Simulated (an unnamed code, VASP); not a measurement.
# Two plane-wave programs on BN

Contents of POSCAR:

```
BN
1.0
    2.5439665232      0.0000000000      0.0000000000
   -1.2719832616      2.2031396355      0.0000000000
    0.0000000000      0.0000000000      4.2077449317
B N
2 2
Direct
    0.6666666667      0.3333333333      0.9997995909
    0.3333333333      0.6666666667      0.4997995909
    0.7307419243      0.4614838486      0.6493056783
    0.3974085910      0.7948171819      0.1493056783
```

Contents of INCAR.step1:

```
PREC     = Accurate       # precision mode
ENCUT    = 520            # plane-wave cutoff, eV
ISMEAR   = 0              # smearing method
SIGMA    = 0.05           # smearing width, eV
LREAL    = F              # projectors in reciprocal space
LASPH    = T              # aspherical terms in the spheres
NELM     = 100            # most SCF steps
NBANDS   = 16             # bands
GGA      = PE             # functional
ALGO     = Normal         # electronic algorithm
EDIFF    = 1E-4           # SCF threshold, eV
LWAVE    = T              # write WAVECAR
LCHARG   = F              # write CHGCAR
```

Contents of INCAR.step2:

```
PREC     = Accurate       # precision mode
ENCUT    = 520            # plane-wave cutoff, eV
EDIFF    = 1E-7           # SCF threshold, eV
ISMEAR   = 0              # smearing method
SIGMA    = 0.05           # smearing width, eV
LREAL    = F              # projectors in reciprocal space
LASPH    = T              # aspherical terms in the spheres
NELM     = 100            # most SCF steps
ALGO     = Normal         # electronic algorithm
ISIF     = 2              # what is computed and relaxed
LWAVE    = F              # write WAVECAR
LCHARG   = F              # write CHGCAR
METAGGA  = R2SCAN         # meta-GGA
LMIXTAU  = T            
NBANDS   = 16             # bands
ISTART   = 1
```

The input KPOINTS:

```
regular mesh
0
Gamma
  12 12 6
```

Input for the unnamed code:

```yaml
crystal:
  lattice:
    - [2.5439665232, 0.0, 0.0]
    - [-1.2719832616, 2.2031396355, 0.0]
    - [0.0, 0.0, 4.2077449317]
  atoms:
    - { symbol: B, position: [0.6666666667, 0.3333333333, 0.9997995909] }
    - { symbol: B, position: [0.3333333333, 0.6666666667, 0.4997995909] }
    - { symbol: "N", position: [0.7307419243, 0.4614838486, 0.6493056783] }
    - { symbol: "N", position: [0.397408591, 0.7948171819, 0.1493056783] }
basis:
  ecutwfc: 500
kpoints:
  mp_grid: { grid: [12, 12, 6] }
hamiltonian:
  xc: r2scan
scf:
  occupations: { method: gaussian, width: 0.05 }
output:
  forces: true
  stress: true
  eigenvalues: true
```

Change from the starting cell: all N atoms moved -0.300 Å, as atom 3 towards its neighbour atom 2 (B) at 1.561 Å.

Alike in both runs: task single point; functional r2SCAN; k mesh 12 × 12 × 6; occupations gaussian, width 0.05 eV; no spin polarisation.

|  | VASP | unnamed code |
| --- | --- | --- |
| version | VASP 6.6.1 | unnamed code |
| potentials or method | VASP PAW PBE potentials, release 64 (B, N) | scalar-relativistic, plane waves, PAW |
| plane-wave cutoff (eV) | 520 | 500 |
| valence electrons in the cell | 16 | 16 |

The unnamed code gave:

```
gap on the k mesh at the Fermi level (eV)                     : 3.04
least direct gap on the mesh (eV)                             : 6.35
pressure (GPa)                                                : 21.1
traceless stress, the component that is largest in VASP (GPa) : 20.47
rms of the force components (eV/Å)                            : 3.390
```

**Question.** Estimate VASP's values.

**Answer.** gap on the k mesh at the Fermi level (eV): 3.03; least direct gap on the mesh (eV): 6.37; pressure (GPa): 21.9; traceless stress, the component that is largest in VASP (GPa): 20.20; rms of the force components (eV/Å): 3.377.

VASP's potentials were made for PBE, not for r2SCAN. Atom by atom the forces differ by 0.014 eV/Å (rms over components).

Run times:

- unnamed code: 16 s of wall time on 1 thread of an Arm Neoverse V2, started by `dft run input.yaml --threads 1 --pin off --max-ram 2560MiB --backend cpu --events-out ev --progress --plain --runs-dir out`.

Each run was timed once on a host shared with other jobs, which can slow it. A time includes anything else that the run computed. The unnamed code was a development build.
